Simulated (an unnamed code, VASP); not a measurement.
One calculation of Ta4In, two programs

File INCAR:

```
SYSTEM = Ta4In
ALGO     = Normal         ! electronic algorithm
EDIFF    = 1E-6           ! SCF threshold, eV
ENCUT    = 500            ! plane-wave cutoff, eV
GGA      = PE             ! functional
GGA_COMPAT= .FALSE.      
ISIF     = 2              ! what is computed and relaxed
ISMEAR   = 0              ! smearing method
LASPH    = .TRUE.         ! aspherical terms in the spheres
LCHARG   = .TRUE.         ! write CHGCAR
LELF     = .TRUE.         ! ELF
LREAL    = .FALSE.        ! projectors in reciprocal space
LVHAR    = .TRUE.       
LWAVE    = .FALSE.        ! write WAVECAR
NBANDS   = 36             ! bands
NELM     = 120            ! most SCF steps
PREC     = Accurate       ! precision mode
SIGMA    = 0.1            ! smearing width, eV
```

KPOINTS

```
k-points
0
G
  12 12 12
  0 0 0
```

Contents of POSCAR:

```
Ta4In
1.0
   -1.7251073862      1.7251073862      7.9347359501
    1.7251073862     -1.7251073862      7.9347359501
    1.7251073862      1.7251073862     -7.9347359501
Ta In
4 1
Direct
    0.1994545199      0.1994545199      0.0000000000
    0.6054548108      0.6054548108      0.0000000000
    0.3945451892      0.3945451892      0.0000000000
    0.8005454801      0.8005454801      0.0000000000
    0.0000000000      0.0000000000      0.0000000000
```

Input for the unnamed code:

```yaml
crystal:
  lattice:
    - [-1.7251073862, 1.7251073862, 7.9347359501]
    - [1.7251073862, -1.7251073862, 7.9347359501]
    - [1.7251073862, 1.7251073862, -7.9347359501]
  atoms:
    - { symbol: Ta, position: [0.1994545199, 0.1994545199, 0.0] }
    - { symbol: Ta, position: [0.6054548108, 0.6054548108, 0.0] }
    - { symbol: Ta, position: [0.3945451892, 0.3945451892, 0.0] }
    - { symbol: Ta, position: [0.8005454801, 0.8005454801, 0.0] }
    - { symbol: In, position: [0.0, 0.0, 0.0] }
basis:
  ecutwfc: 420
kpoints:
  mp_grid: { grid: [12, 12, 12] }
  band_path:
    path:
      - [[0.0, 0.0, 0.0], [0.0, 0.0, 0.5], [0.25, 0.25, 0.25], [0.0, 0.5, 0.0], [0.0, 0.0, 0.0], [0.5, 0.5, -0.5], [0.261817, 0.738183, -0.261817]]
      - [[-0.261817, 0.261817, 0.261817], [0.0, 0.0, 0.0]]
      - [[0.0, 0.0, 0.5], [-0.023634, 0.023634, 0.5]]
      - [[0.5, 0.5, -0.023634], [0.5, 0.5, -0.5]]
    npoints: 14
hamiltonian:
  xc: pbe
scf:
  occupations: { method: gaussian, width: 0.1 }
  n_extra_bands: 12
output:
  forces: true
  stress: true
  eigenvalues: true
  populations: true
  dos: { projected: true, de: 0.02, nscf_kmesh: { grid: [15, 15, 15] } }
  bader: true
  write_density: true
  write_potential: true
  elf: true
  volumetric_format: npy
```

Alike in both runs: task single point; functional PBE; k mesh 12 × 12 × 12; occupations gaussian, width 0.1 eV; no spin polarisation.

|  | VASP | unnamed code |
| --- | --- | --- |
| version | VASP 6.6.1 | unnamed code |
| potentials or method | VASP PAW PBE potentials, release 64 (Ta_pv, In_d) | scalar-relativistic, plane waves, PAW |
| plane-wave cutoff (eV) | 500 | 420 |
| valence electrons in the cell | 57 | 65 |

|  | VASP | unnamed code | unnamed code less VASP |
| --- | --- | --- | --- |
| gap on the k mesh at the Fermi level (eV) | none | none | - |
| pressure (GPa) | 0.0 | 0.0 | -0.04 |

A gap of «none» marks a metal or a gap that the smearing closes. VASP's potentials hold 57 valence electrons a cell and the unnamed code's 65, so a difference there can come from the potentials and not from the codes.

Spin-orbit coupling is off throughout.

Run times:

- unnamed code: 91 s of wall time on 1 thread of an AMD EPYC 9R45 (Zen 5), started by `dft run input.yaml --threads 1 --pin off --max-ram 2560MiB --backend cpu --events-out ev --progress --plain --runs-dir out`.

Each time is that of a single run on a shared host, so it is rough. A run may also have computed things that aren't shown. The unnamed code was a development build.
